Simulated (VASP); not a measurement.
# MnO (Fm-3m) in VASP: single point with r2SCAN

Aim: the single point of MnO with r2SCAN.

Everything below comes from runs of VASP 6.6.1. Logs are shortened: lines on timing, memory, paths and dates and some standing lists are left out, and cuts for length are marked.

**1. The cell of the first run**

Symmetry: Fm-3m, No. 225, cubic system. Conventional cell: a = 4.410 Å, b = 4.410 Å, c = 4.410 Å, α = 90.00°, β = 90.00°, γ = 90.00°. Within 2.9 Å of Mn (site symmetry m-3m) lie 6 O at 2.21 Å. Within 2.9 Å of O (site symmetry m-3m) lie 6 Mn at 2.21 Å.

**2. Single point, r2SCAN**

The input, POSCAR:

```
MnO
1.0
   -2.2050000000     -2.2050000000     -4.4100000000
    2.2050000000     -2.2050000000      0.0000000000
   -2.2050000000     -2.2050000000      0.0000000000
Mn O
2 2
Direct
    0.0000000000      0.0000000000      0.0000000000
    0.5000000000      0.5000000000      0.0000000000
    0.0000000000      0.5000000000      0.5000000000
    0.5000000000      0.0000000000      0.5000000000
```

The input, INCAR.step1:

```
PREC     = Accurate       # precision mode
ENCUT    = 660            # plane-wave cutoff, eV
ISMEAR   = -1             # smearing method
SIGMA    = 0.1            # smearing width, eV
LREAL    = F              # projectors in reciprocal space
LASPH    = T              # aspherical terms in the spheres
NELM     = 120            # most SCF steps
ISYM     = 0            
NBANDS   = 27             # bands
GGA      = PE             # functional
ALGO     = Normal         # electronic algorithm
EDIFF    = 1E-5           # SCF threshold, eV
LWAVE    = T              # write WAVECAR
LCHARG   = F              # write CHGCAR
GGA_COMPAT= F
```

The input, INCAR.step2:

```
PREC     = Accurate       # precision mode
ENCUT    = 660            # plane-wave cutoff, eV
EDIFF    = 1E-6           # SCF threshold, eV
ISMEAR   = -1             # smearing method
SIGMA    = 0.1            # smearing width, eV
LREAL    = F              # projectors in reciprocal space
LASPH    = T              # aspherical terms in the spheres
NELM     = 120            # most SCF steps
ALGO     = Normal         # electronic algorithm
ISIF     = 2              # what is computed and relaxed
LWAVE    = F              # write WAVECAR
LCHARG   = F              # write CHGCAR
METAGGA  = R2SCAN         # meta-GGA
LMIXTAU  = T            
ISYM     = 0            
NBANDS   = 27             # bands
ISTART   = 1            
GGA_COMPAT= F
```

The input, KPOINTS:

```
Automatic mesh
0
Gamma
  5 6 8
```

Potentials or basis: VASP PAW PBE potentials, release 64 (Mn_pv, O).

Run with:

```console
> cat potpaw_PBE.64/Mn_pv/POTCAR potpaw_PBE.64/O/POTCAR > POTCAR
> cp INCAR.step1 INCAR
> mpirun -np 1 vasp_std > vasp.out
> cp INCAR.step2 INCAR
> mpirun -np 1 vasp_std > vasp.out
```

OUTCAR:

```text
PREC = Accurate
   ENCUT = 660
   EDIFF = 1E-6
   ISMEAR = -1
   LREAL = F
   LASPH = T
   NELM = 120
   ISIF = 2
   METAGGA = R2SCAN
   ISYM = 0
   ISTART = 1

 ion  position               nearest neighbor table
   1  0.000  0.000  0.000-   3 2.21   3 2.21   4 2.21   3 2.21   3 2.21   4 2.21   2 3.12   2 3.12
                             2 3.12   2 3.12   2 3.12   2 3.12   2 3.12   2 3.12
   2  0.500  0.500  0.000-   4 2.21   3 2.21   4 2.21   4 2.21   4 2.21   3 2.21   1 3.12   1 3.12
                             1 3.12   1 3.12   1 3.12   1 3.12   1 3.12   1 3.12
   3  0.000  0.500  0.500-   1 2.21   1 2.21   2 2.21   1 2.21   1 2.21   2 2.21
   4  0.500  0.000  0.500-   2 2.21   1 2.21   2 2.21   2 2.21   2 2.21   1 2.21

IMPORTANT INFORMATION: All symmetrisations will be switched off!
NOSYMM: (Re-)initialisation of all symmetry stuff for point group C_1.

----------------------------------------------------------------------------------------

                                     Primitive cell

  volume of cell :      42.8831

  direct lattice vectors                    reciprocal lattice vectors
    -2.205000000 -2.205000000 -4.410000000     0.000000000  0.000000000 -0.226757370
     2.205000000 -2.205000000  0.000000000     0.226757370 -0.226757370  0.000000000
    -2.205000000 -2.205000000  0.000000000    -0.226757370 -0.226757370  0.226757370

  length of vectors
     5.401124883  3.118340905  3.118340905     0.226757370  0.320683347  0.392755285

  position of ions in fractional coordinates (direct lattice)
     0.000000000  0.000000000  0.000000000
     0.500000000  0.500000000  0.000000000
     0.000000000  0.500000000  0.500000000
     0.500000000  0.000000000  0.500000000

  ion indices of the primitive-cell ions
   primitive index   ion index
                 1           1
                 2           2
                 3           3
                 4           4

----------------------------------------------------------------------------------------

 KPOINTS: Automatic mesh

Automatic generation of k-mesh.
 Grid dimensions read from file:
 generate k-points for:    5    6    8

 Generating k-lattice:

  Cartesian coordinates                     Fractional coordinates (reciprocal lattice)
     0.000000000  0.000000000 -0.045351474     0.200000000  0.000000000  0.000000000
     0.037792895 -0.037792895  0.000000000     0.000000000  0.166666667  0.000000000
    -0.028344671 -0.028344671  0.028344671     0.000000000  0.000000000  0.125000000

  Length of vectors
     0.045351474  0.053447225  0.049094411

  Shift w.r.t. Gamma in fractional coordinates (k-lattice)
     0.000000000  0.000000000  0.000000000

 -----------------------------------------------------------------------------
|                                                                             |
|           W    W    AA    RRRRR   N    N  II  N    N   GGGG   !!!           |
|           W    W   A  A   R    R  NN   N  II  NN   N  G    G  !!!           |
|           W    W  A    A  R    R  N N  N  II  N N  N  G       !!!           |
|           W WW W  AAAAAA  RRRRR   N  N N  II  N  N N  G  GGG   !            |
|           WW  WW  A    A  R   R   N   NN  II  N   NN  G    G                |
|           W    W  A    A  R    R  N    N  II  N    N   GGGG   !!!           |
|                                                                             |
|     Your reciprocal lattice and k-lattice belong to different lattice       |
|     classes:                                                                |
|                                                                             |
|        The reciprocal lattice is simple tetragonal,                         |
|        whereas your k-lattice is simple monoclinic.                         |
|                                                                             |
|     Results are often still useful ...                                      |
|                                                                             |
 -----------------------------------------------------------------------------

 WARNING: IBZKPT: internal override: KBLOWUP is changed to .FALSE.
      ... skipping the blow-up phase ...

 Subroutine IBZKPT returns following result:
 ===========================================

 Found    122 irreducible k-points:

 Following reciprocal coordinates:
            Coordinates               Weight
  0.000000  0.000000  0.000000      1.000000
  0.200000  0.000000  0.000000      2.000000
  0.400000  0.000000  0.000000      2.000000
  0.000000  0.166667  0.000000      2.000000
  0.200000  0.166667  0.000000      2.000000
  0.400000  0.166667  0.000000      2.000000
[... 16 lines left out ...]
  0.200000  0.166667  0.125000      2.000000
  0.400000  0.166667  0.125000      2.000000
 [... further k-points ...]
   k-points           NKPTS =    122   k-points in BZ     NKDIM =    122   number of bands    NBANDS=     27
   number of dos      NEDOS =    301   number of ions     NIONS =      4
   total plane-waves  NPLWV =  37632
   dimension x,y,z NGX =    48 NGY =   28 NGZ =   28
   dimension x,y,z NGXF=    96 NGYF=   56 NGZF=   56
   ions per type =               2   2
   NGX,Y,Z   is equivalent  to a cutoff of  14.77, 14.93, 14.93 a.u.
   NGXF,Y,Z  is equivalent  to a cutoff of  29.55, 29.85, 29.85 a.u.
 SYSTEM =  unknown system
   PREC   = accura    normal or accurate (medium, high low for compatibility)
   ISTART =      1    job   : 0-new  1-cont  2-samecut
   ICHARG =      0    charge: 1-file 2-atom 10-const
   ISPIN  =      1    spin polarized calculation?
   LNONCOLLINEAR =      F non collinear calculations
   LSORBIT =      F    spin-orbit coupling
   LASPH  =      T    aspherical Exc in radial PAW
   ENCUT  =  660.0 eV  48.51 Ry    6.96 a.u.  11.31  6.53  6.53*2*pi/ulx,y,z
   NELM   =    120;   NELMIN=  2; NELMDL=  0     # of ELM steps
   EDIFF  = 0.1E-05   stopping-criterion for ELM
   LREAL  =      F    real-space projection
   EDIFFG = 0.1E-04   stopping-criterion for IOM
   NSW    =      0    number of steps for IOM
   IBRION =     -1    ionic relax: 0-MD 1-quasi-New 2-CG
   NFREE  =      0    steps in history (QN), initial steepest desc. (CG)
   ISIF   =      2    stress and relaxation
   ISYM   =      0    0-nonsym 1-usesym 2-fastsym
   POTIM  = 0.5000    time-step for ionic-motion
   TEBEG  =    0.0;   TEEND  =   0.0 temperature during run
   PSTRESS=    0.0 pullay stress
   NELECT =      38.0000    total number of electrons
   NUPDOWN=      -1.0000    fix difference up-down
   EMIN   =  10.00;   EMAX   =-10.00  energy-range for DOS
   EFERMI =   0.00;   METHOD = LEGACY
   ISMEAR =    -1;   SIGMA  =   0.10  broadening in eV -4-tet -1-fermi 0-gaus
   EFERMI_NEDOS =   21; number of points for ismear=-14 and -15
   IALGO  =     38    algorithm
   IMIX   =      4    mixing-type and parameters
     AMIX     =   0.40;   BMIX     =  1.00
     AMIX_MAG =   1.60;   BMIX_MAG =  1.00
  volume/ion in A,a.u.               =      10.72        72.35
  Fermi-wavevector in a.u.,A,eV,Ry     =   1.572440  2.971481 33.641327  2.472568
  Thomas-Fermi vector in A             =   2.673874
   LORBIT       =      0    0 simple, 1 ext, 2 COOP (PROOUT), +10 PAW based schemes
   METAGGA = R2SCAN    functional components
   LHFCALC =     F    Hartree Fock is set to
   AEXX    =    0.0000 exact exchange contribution
   IVDW    =     0    specifies the selected vdW correction
   LEPSILON=     F    determine dielectric tensor
   LRPA    =     F    only Hartree local field effects (RPA)
 non-spin polarized calculation
  energy-cutoff  :      660.00
  volume of cell :       42.88
 maximum number of plane-waves:      1696
 NGX is ok and might be reduce to    48

 number of electron      38.0000018 magnetization

 Free energy of the ion-electron system (eV)
  ---------------------------------------------------
  ext. energy  EPLUGINS =         0.00000000
  ---------------------------------------------------
  free energy    TOTEN  =       -42.85353697 eV

  energy without entropy =      -42.50968123  energy(sigma->0) =      -42.68160910

 E-fermi :   7.0538     XC(G=0): -12.8026

 val. band max:        7.0524824920   @ k =   0.0000   0.1667   0.0000
 cond. band min:       7.0542420157   @ k =  -0.4000   0.1667   0.3750
 fundamental gap:      0.0017595238
 Fermi energy:         7.0537740595

 k-point     1 :       0.0000    0.0000    0.0000
  band No.  band energies     occupation
      1     -42.5614      2.00000
      2     -42.5254      2.00000
      3     -42.5253      2.00000
      4     -42.4983      2.00000
      5     -42.4982      2.00000
      6     -42.4945      2.00000
[... 19 lines left out ...]
     26      14.3082      0.00000
     27      16.6096      0.00000

 k-point     2 :       0.2000    0.0000    0.0000
  band No.  band energies     occupation
      1     -42.5554      2.00000
      2     -42.5229      2.00000
      3     -42.5228      2.00000
      4     -42.5013      2.00000
      5     -42.5008      2.00000
      6     -42.5007      2.00000
[... 19 lines left out ...]
     26      14.0048      0.00000
     27      17.2461      0.00000

 k-point     3 :       0.4000    0.0000    0.0000
  band No.  band energies     occupation
      1     -42.5394      2.00000
      2     -42.5187      2.00000
      3     -42.5160      2.00000
      4     -42.5159      2.00000
      5     -42.5076      2.00000
      6     -42.5075      2.00000
[... 594 lines left out ...]
      1     -42.5535      2.00000
      2     -42.5332      2.00000
      3     -42.5249      2.00000
      4     -42.5142      2.00000
      5     -42.5035      2.00000
      6     -42.4994      2.00000
[... 19 lines left out ...]
     26      15.2175      0.00000
     27      16.8041      0.00000

 k-point    24 :       0.4000    0.1667    0.1250
  band No.  band energies     occupation
      1     -42.5517      2.00000
      2     -42.5277      2.00000
      3     -42.5265      2.00000
      4     -42.5171      2.00000
      5     -42.5083      2.00000
      6     -42.4986      2.00000
[... 19 lines left out ...]
     26      14.2708      0.00000
     27      17.6226      0.00000

 [... further k-points ...]

------------------------ aborting loop because EDIFF is reached ----------------------------------------

  FORCE on cell =-STRESS in cart. coord.  units (eV):
  Direction    XX          YY          ZZ          XY          YZ          ZX
  --------------------------------------------------------------------------------------
  -------------------------------------------------------------------------------------
  Total       -9.2209958     -9.2208939     -9.2070975      0.0098682      0.0005698      0.0005655
  in kB     -344.5106375   -344.5068282   -343.9913725      0.3686900      0.0212872      0.0211263
  external PRESSURE =    -344.3362794 kB  Pullay stress =       0.0000000 kB

 VOLUME and BASIS-vectors are now :
 -----------------------------------------------------------------------------
  energy-cutoff  :      660.00
  volume of cell :       42.88
      direct lattice vectors                 reciprocal lattice vectors
    -2.205000000 -2.205000000 -4.410000000     0.000000000  0.000000000 -0.226757370
     2.205000000 -2.205000000  0.000000000     0.226757370 -0.226757370  0.000000000
    -2.205000000 -2.205000000  0.000000000    -0.226757370 -0.226757370  0.226757370

 POSITION                                       TOTAL-FORCE (eV/Angst)
 -----------------------------------------------------------------------------------
      0.00000      0.00000      0.00000        -0.000858      0.000001      0.000000
      0.00000     -2.20500     -2.20500        -0.000919      0.000001      0.000000
      0.00000     -2.20500      0.00000         0.000889     -0.000001     -0.000000
     -2.20500     -2.20500     -2.20500         0.000888     -0.000001     -0.000000
 -----------------------------------------------------------------------------------
    total drift:                               -0.000004     -0.000002      0.000000

  FREE ENERGIE OF THE ION-ELECTRON SYSTEM (eV)
  ---------------------------------------------------
  free  energy   TOTEN  =       -42.8535369725 eV

  energy  without entropy=      -42.5096812332  energy(sigma->0) =      -42.68160910
```

Wall time 17 min (1 thread of Oxide Virtual Turin-like, shared host); peak memory 0.28 GiB.

What came out:

* Free energy: -42.8535 eV
* Pressure: -34.4 GPa
* Band gap on the k mesh: zero (bands 19 and 20 overlap by 0.25 eV)

Caveat: the cell stands under tension; the PAW data sets were made with another functional, which shifts forces and pressure a little; the run has no spin polarisation; semilocal functionals often make such compounds metallic where correlation or magnetic order opens a gap, which also shifts bond lengths.
